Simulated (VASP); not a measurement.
Wanted: the native input for a VASP 6.6.1 run.

* Task: relaxation of the atoms
* Functional: PBEsol
* Potentials or basis: VASP PAW PBE potentials, release 64 (O)
* Cutoff: 520 eV
* k mesh: 1 × 1 × 1
* Occupations: gaussian, width 0.01 eV
* Spin: collinear spin, ferromagnetic start
* Starting moments: [1.0, 1.0] μB
* Dipole correction: no
* Further INCAR settings: ALGO = Normal; EDIFF = 1e-06; IBRION = 2; EDIFFG = -0.004; NSW = 80

The structure of O2 lies in POSCAR:

```
O
1.0
   10.0000000000      0.0000000000      0.0000000000
    0.0000000000     10.5000000000      0.0000000000
    0.0000000000      0.0000000000     11.0000000000
O
2
Direct
    0.5000000000      0.5000000000      0.4450000000
    0.5000000000      0.5000000000      0.5550000000
```

These files were run (other wordings do the same):

INCAR

```
SYSTEM = O
  PREC = Accurate
  ENCUT = 520
  EDIFF = 1E-6
  ISMEAR = 0
  SIGMA = 0.01
  LREAL = .False.
  LASPH = .True.
  NELM = 150
  ALGO = Normal
  ISIF = 2
  LWAVE = .False.
  LCHARG = .False.
  ISPIN = 2
  MAGMOM = 1 1
  LORBIT = 11
  GGA = PS
  IBRION = 2
  NSW = 80
  EDIFFG = -0.004
```

KPOINTS

```
Automatic mesh
0
Gamma
  1 1 1
  0 0 0
```

Potentials or basis: VASP PAW PBE potentials, release 64 (O).

Run with:

```bash
$ cat potpaw_PBE.64/O/POTCAR > POTCAR
$ mpirun -np 1 vasp_gam > vasp.out
```

It gave:

```
Energy gained by relaxing                             : 5.8 meV/atom
Ionic steps                                           : 4
Largest force after relaxing                          : 0.003 eV/Å
Gap between the frontier levels                       : 2.26 eV
Net moment                                            : 2.00 μB per cell
Site moments                                          : O +0.81 μB
Valence electrons inside the program's atomic spheres : O 4.89
```

Caveat: the standard files for N, O and F lose accuracy on very short bonds; the PAW data sets were made with another functional, which shifts forces and pressure a little.

Wall time 9.6 min on 1 thread of Oxide Virtual Turin-like Processor (shared host), peak memory 1.2 GiB.
